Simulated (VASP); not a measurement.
# Al2O3 (R3m) in VASP: a series of runs, part 2 of 3

VASP 6.6.1.

## (3) Single point, LDA

Input file INCAR:

```
PREC = Accurate ; ENCUT = 600
EDIFF = 1E-6 ; ISMEAR = 0
SIGMA = 0.01 ; LREAL = F
LASPH = T ; NELM = 120
ALGO = Normal ; ISIF = 2
LWAVE = F ; LCHARG = F
GGA = CA ; NBANDS = 20
GGA_COMPAT = F
```

Input file KPOINTS:

```
regular mesh
0
Gamma
  8 8 8
```

Input file POSCAR:

```
Al2O3
1.0
    1.5008430000      0.8665120000      5.7667140000
   -1.5008430000      0.8665120000      5.7667140000
    0.0000000000     -1.7330250000      5.7667140000
Al O
2 3
Direct
    0.8070610000      0.8070610000      0.8070610000
    0.3067400000      0.3067400000      0.3067400000
    0.9718270000      0.9718270000      0.9718270000
    0.4178760000      0.4178760000      0.4178760000
    0.1934950000      0.1934950000      0.1934950000
```

Potentials or basis: VASP PAW LDA potentials, release 64 (Al, O).

The run is started by

```bash
cat potpaw_LDA.64/Al/POTCAR potpaw_LDA.64/O/POTCAR > POTCAR
mpirun -np 1 vasp_std > vasp.out
```

Run time: 4.8 min. Hardware: 1 thread of Intel Xeon 8481C, shared host; peak memory 0.27 GiB.

Results (log left out):

```yaml
Free_energy: -40.9705 eV
Pressure: -3.4 GPa
Largest_force: 0.020 eV/Å
Band_gap_on_the_k_mesh: 4.22 eV
```

Forces in eV/Å, atoms in the order of the input:
```
Al   0.000  0.000 -0.020
Al   0.000  0.000  0.002
O    0.000  0.000 -0.002
O    0.000  0.000  0.015
O    0.000  0.000  0.005
```

Stress tensor (GPa, compression positive):
```
-2.92  0.00  0.00
 0.00 -2.92  0.00
 0.00  0.00 -4.29
```

Levels at points of the mesh, in eV from the valence-band top:
| k point | band 10 | band 11 | band 12 | band 13 | band 14 | band 15 |
| --- | --- | --- | --- | --- | --- | --- |
| (0.00, 0.00, 0.00) | -1.04 | -1.04 | 0.00 | 4.22 | 7.51 | 7.68 |
| (0.50, 0.00, 0.00) | -2.39 | -1.16 | -0.90 | 6.71 | 7.91 | 9.42 |
| (0.50, 0.50, 0.00) | -2.40 | -1.45 | -1.21 | 6.52 | 7.99 | 8.99 |
| (0.50, 0.50, 0.50) | -1.80 | -1.10 | -1.10 | 5.67 | 6.38 | 7.45 |

Caveat: the cell stands under tension.

## (4) Single point, LDA

Input file INCAR:

```
ALGO = Normal
EDIFF = 1E-6
ENCUT = 600
GGA_COMPAT = F
ISIF = 2
ISMEAR = 0
LASPH = T
LCHARG = F
LREAL = F
LWAVE = F
NBANDS = 20
NELM = 120
PREC = Accurate
SIGMA = 0.01
```

Input file KPOINTS:

```
k-points
0
Gamma
  5 5 5
```

POSCAR is that of step 3.

Potentials or basis: VASP PAW LDA potentials, release 64 (Al, O).

The run is started by

```bash
cat potpaw_LDA.64/Al/POTCAR potpaw_LDA.64/O/POTCAR > POTCAR
mpirun -np 1 vasp_std > vasp.out
```

OUTCAR:

```text
EDIFF = 1E-6
   ENCUT = 600
   ISIF = 2
   ISMEAR = 0
   LASPH = T
   LREAL = F
   NELM = 120
   PREC = Accurate

 ion  position               nearest neighbor table
   1  0.807  0.807  0.807-   5 1.96   5 1.96   5 1.96   4 1.98   4 1.98   4 1.98   2 3.36   2 3.36
                             2 3.36
   2  0.307  0.307  0.307-   3 1.73   3 1.73   3 1.73   4 1.92   5 1.96   1 3.36   1 3.36   1 3.36

   3  0.972  0.972  0.972-   2 1.73   2 1.73   2 1.73
   4  0.418  0.418  0.418-   2 1.92   1 1.98   1 1.98   1 1.98
   5  0.193  0.193  0.193-   2 1.96   1 1.96   1 1.96   1 1.96

  LATTYP: Found a trigonal (rhomboedric) cell.
 ALAT       =     6.0214917682
 COS(alpha) =     0.8757511207

  Lattice vectors:

 A1 = (   1.5008430000,   0.8665120000,   5.7667140000)
 A2 = (  -1.5008430000,   0.8665120000,   5.7667140000)
 A3 = (   0.0000000000,  -1.7330250000,   5.7667140000)

Analysis of symmetry for initial positions (statically):
=====================================================================
 Subroutine PRICEL returns:
 Original cell was already a primitive cell.

 Routine SETGRP: Setting up the symmetry group for a
 trigonal (rhombohedral) supercell.

 Subroutine GETGRP returns: Found  6 space group operations
 (whereof  6 operations were pure point group operations)
 out of a pool of 12 trial point group operations.

The static configuration has the point symmetry C_3v.

Analysis of symmetry for dynamics (positions and initial velocities):
=====================================================================
 Subroutine PRICEL returns:
 Original cell was already a primitive cell.

 Routine SETGRP: Setting up the symmetry group for a
 trigonal (rhombohedral) supercell.

 Subroutine GETGRP returns: Found  6 space group operations
 (whereof  6 operations were pure point group operations)
 out of a pool of 12 trial point group operations.

The dynamic configuration has the point symmetry C_3v.

 Subroutine INISYM returns: Found  6 space group operations
 (whereof  6 operations are pure point group operations),
 and found     1 'primitive' translations

----------------------------------------------------------------------------------------

                                     Primitive cell

  volume of cell :      44.9976

  direct lattice vectors                    reciprocal lattice vectors
     1.500843000  0.866512000  5.766714000     0.333146105  0.192341944  0.057803005
    -1.500843000  0.866512000  5.766714000    -0.333146105  0.192341944  0.057803005
     0.000000000 -1.733025000  5.766714000     0.000000000 -0.384683888  0.057802972

  length of vectors
     6.021491768  6.021491768  6.021492008     0.389002491  0.389002491  0.389002413

  position of ions in fractional coordinates (direct lattice)
     0.807061000  0.807061000  0.807061000
     0.306740000  0.306740000  0.306740000
     0.971827000  0.971827000  0.971827000
     0.417876000  0.417876000  0.417876000
     0.193495000  0.193495000  0.193495000

  ion indices of the primitive-cell ions
   primitive index   ion index
                 1           1
                 2           2
                 3           3
[... 25 lines left out ...]
 ===========================================

 Found     19 irreducible k-points:

 Following reciprocal coordinates:
            Coordinates               Weight
  0.000000  0.000000  0.000000      1.000000
  0.200000  0.000000  0.000000      6.000000
  0.400000  0.000000 -0.000000      6.000000
  0.200000  0.200000  0.000000      6.000000
  0.400000  0.200000 -0.000000     12.000000
 -0.400000  0.200000  0.000000     12.000000
[... 11 lines left out ...]
  0.400000  0.400000  0.400000      2.000000
 -0.400000  0.400000  0.400000      6.000000
   k-points           NKPTS =     19   k-points in BZ     NKDIM =     19   number of bands    NBANDS=     20
   number of dos      NEDOS =    301   number of ions     NIONS =      5
   total plane-waves  NPLWV = 110592
   dimension x,y,z NGX =    48 NGY =   48 NGZ =   48
   dimension x,y,z NGXF=    96 NGYF=   96 NGZF=   96
   ions per type =               2   3
   NGX,Y,Z   is equivalent  to a cutoff of  13.25, 13.25, 13.25 a.u.
   NGXF,Y,Z  is equivalent  to a cutoff of  26.50, 26.50, 26.50 a.u.
 SYSTEM =  unknown system
   PREC   = accura    normal or accurate (medium, high low for compatibility)
   ISTART =      0    job   : 0-new  1-cont  2-samecut
   ICHARG =      2    charge: 1-file 2-atom 10-const
   ISPIN  =      1    spin polarized calculation?
   LNONCOLLINEAR =      F non collinear calculations
   LSORBIT =      F    spin-orbit coupling
   LASPH  =      T    aspherical Exc in radial PAW
   ENCUT  =  600.0 eV  44.10 Ry    6.64 a.u.  12.03 12.03 12.03*2*pi/ulx,y,z
   NELM   =    120;   NELMIN=  2; NELMDL= -5     # of ELM steps
   EDIFF  = 0.1E-05   stopping-criterion for ELM
   LREAL  =      F    real-space projection
   EDIFFG = 0.1E-04   stopping-criterion for IOM
   NSW    =      0    number of steps for IOM
   IBRION =     -1    ionic relax: 0-MD 1-quasi-New 2-CG
   NFREE  =      0    steps in history (QN), initial steepest desc. (CG)
   ISIF   =      2    stress and relaxation
   ISYM   =      2    0-nonsym 1-usesym 2-fastsym
   POTIM  = 0.5000    time-step for ionic-motion
   TEBEG  =    0.0;   TEEND  =   0.0 temperature during run
   PSTRESS=    0.0 pullay stress
   NELECT =      24.0000    total number of electrons
   NUPDOWN=      -1.0000    fix difference up-down
   EMIN   =  10.00;   EMAX   =-10.00  energy-range for DOS
   EFERMI =   0.00;   METHOD = LEGACY
   ISMEAR =     0;   SIGMA  =   0.01  broadening in eV -4-tet -1-fermi 0-gaus
   EFERMI_NEDOS =   21; number of points for ismear=-14 and -15
   IALGO  =     38    algorithm
   IMIX   =      4    mixing-type and parameters
     AMIX     =   0.40;   BMIX     =  1.00
     AMIX_MAG =   1.60;   BMIX_MAG =  1.00
  volume/ion in A,a.u.               =       9.00        60.73
  Fermi-wavevector in a.u.,A,eV,Ry     =   1.327645  2.508886 23.982196  1.762642
  Thomas-Fermi vector in A             =   2.456942
   LORBIT       =      0    0 simple, 1 ext, 2 COOP (PROOUT), +10 PAW based schemes
   GGA     = CA    functional components
   LHFCALC =     F    Hartree Fock is set to
   AEXX    =    0.0000 exact exchange contribution
   IVDW    =     0    specifies the selected vdW correction
   LEPSILON=     F    determine dielectric tensor
   LRPA    =     F    only Hartree local field effects (RPA)
 non-spin polarized calculation
 Gauss-broadening in eV      SIGMA  =   0.01
  energy-cutoff  :      600.00
  volume of cell :       45.00
 maximum number of plane-waves:      1518
   NGX = 23   NGY = 23   NGZ = 23

 number of electron      24.0000000 magnetization

 Free energy of the ion-electron system (eV)
  ---------------------------------------------------
  ext. energy  EPLUGINS =         0.00000000
  ---------------------------------------------------
  free energy    TOTEN  =       -40.96919934 eV

  energy without entropy =      -40.96919934  energy(sigma->0) =      -40.96919934

 E-fermi :   6.1741     XC(G=0): -11.8382

 val. band max:        6.0253412012   @ k =   0.0000   0.0000   0.0000
 cond. band min:      10.2461553341   @ k =   0.0000   0.0000   0.0000
 fundamental gap:      4.2208141329
 Fermi energy:         6.1741147336

 k-point     1 :       0.0000    0.0000    0.0000
  band No.  band energies     occupation
      1     -13.5919      2.00000
      2     -11.7856      2.00000
      3     -10.6151      2.00000
      4       0.9587      2.00000
      5       1.5132      2.00000
      6       2.1166      2.00000
[... 426 lines left out ...]
     19      19.2939      0.00000
     20      20.5681      0.00000

------------------------ aborting loop because EDIFF is reached ----------------------------------------

  FORCE on cell =-STRESS in cart. coord.  units (eV):
  Direction    XX          YY          ZZ          XY          YZ          ZX
  --------------------------------------------------------------------------------------
  -------------------------------------------------------------------------------------
  Total       -0.8192602     -0.8192606     -1.2145261     -0.0000000      0.0000001      0.0000000
  in kB      -29.1704241    -29.1704391    -43.2441880     -0.0000000      0.0000025      0.0000000
  external PRESSURE =     -33.8616838 kB  Pullay stress =       0.0000000 kB

 VOLUME and BASIS-vectors are now :
 -----------------------------------------------------------------------------
  energy-cutoff  :      600.00
  volume of cell :       45.00
      direct lattice vectors                 reciprocal lattice vectors
     1.500843000  0.866512000  5.766714000     0.333146105  0.192341944  0.057803005
    -1.500843000  0.866512000  5.766714000    -0.333146105  0.192341944  0.057803005
     0.000000000 -1.733025000  5.766714000     0.000000000 -0.384683888  0.057802972

 POSITION                                       TOTAL-FORCE (eV/Angst)
 -----------------------------------------------------------------------------------
      0.00000     -0.00000     13.96227         0.000000      0.000000     -0.019901
      0.00000     -0.00000      5.30665         0.000000     -0.000000      0.002175
      0.00000     -0.00000     16.81275         0.000000      0.000000     -0.001709
      0.00000     -0.00000      7.22931         0.000000     -0.000000      0.015460
      0.00000     -0.00000      3.34749         0.000000     -0.000000      0.003975
 -----------------------------------------------------------------------------------
    total drift:                               -0.000000      0.000029     -0.000111

  FREE ENERGIE OF THE ION-ELECTRON SYSTEM (eV)
  ---------------------------------------------------
  free  energy   TOTEN  =       -40.9691993448 eV

  energy  without entropy=      -40.9691993448  energy(sigma->0) =      -40.96919934
```

OSZICAR:

```text
N       E                     dE             d eps       ncg     rms          rms(c)
DAV:   1     0.888724211074E+02    0.88872E+02   -0.13666E+04   760   0.126E+03
DAV:   2    -0.404942481117E+02   -0.12937E+03   -0.12464E+03   872   0.252E+02
DAV:   3    -0.457571853452E+02   -0.52629E+01   -0.52469E+01  1020   0.503E+01
DAV:   4    -0.457832267765E+02   -0.26041E-01   -0.26038E-01   884   0.392E+00
DAV:   5    -0.457834176689E+02   -0.19089E-03   -0.19089E-03  1012   0.340E-01    0.130E+01
DAV:   6    -0.411170499742E+02    0.46664E+01   -0.14368E+01   840   0.264E+01    0.490E+00
DAV:   7    -0.410306974456E+02    0.86353E-01   -0.33232E-01   908   0.402E+00    0.237E+00
DAV:   8    -0.409773619665E+02    0.53335E-01   -0.33203E-02   916   0.175E+00    0.822E-01
DAV:   9    -0.409691260164E+02    0.82360E-02   -0.82549E-03  1008   0.793E-01    0.169E-01
DAV:  10    -0.409692185780E+02   -0.92562E-04   -0.52126E-04   856   0.169E-01    0.699E-02
DAV:  11    -0.409691981985E+02    0.20380E-04   -0.64446E-05   992   0.768E-02    0.347E-02
DAV:  12    -0.409691993177E+02   -0.11192E-05   -0.14714E-05   872   0.299E-02    0.773E-03
DAV:  13    -0.409691993448E+02   -0.27135E-07   -0.12492E-06   680   0.961E-03
   1 F= -.40969199E+02 E0= -.40969199E+02  d E =-.338585-100
```

Run time: 62 s. Hardware: 1 thread of Intel Xeon 8481C, shared host; peak memory 0.24 GiB.

What came out:

```yaml
Free_energy: -40.9692 eV
Pressure: -3.4 GPa
Largest_force: 0.020 eV/Å
Band_gap_on_the_k_mesh: 4.22 eV
```

Forces in eV/Å, atoms in the order of the input:
```
Al   0.000  0.000 -0.020
Al   0.000  0.000  0.002
O    0.000  0.000 -0.002
O    0.000  0.000  0.015
O    0.000  0.000  0.004
```

Caveat: the k points lie up to 0.49 Å⁻¹ apart. A k mesh can miss the band edges.

(Continued in part 3 of 3.)
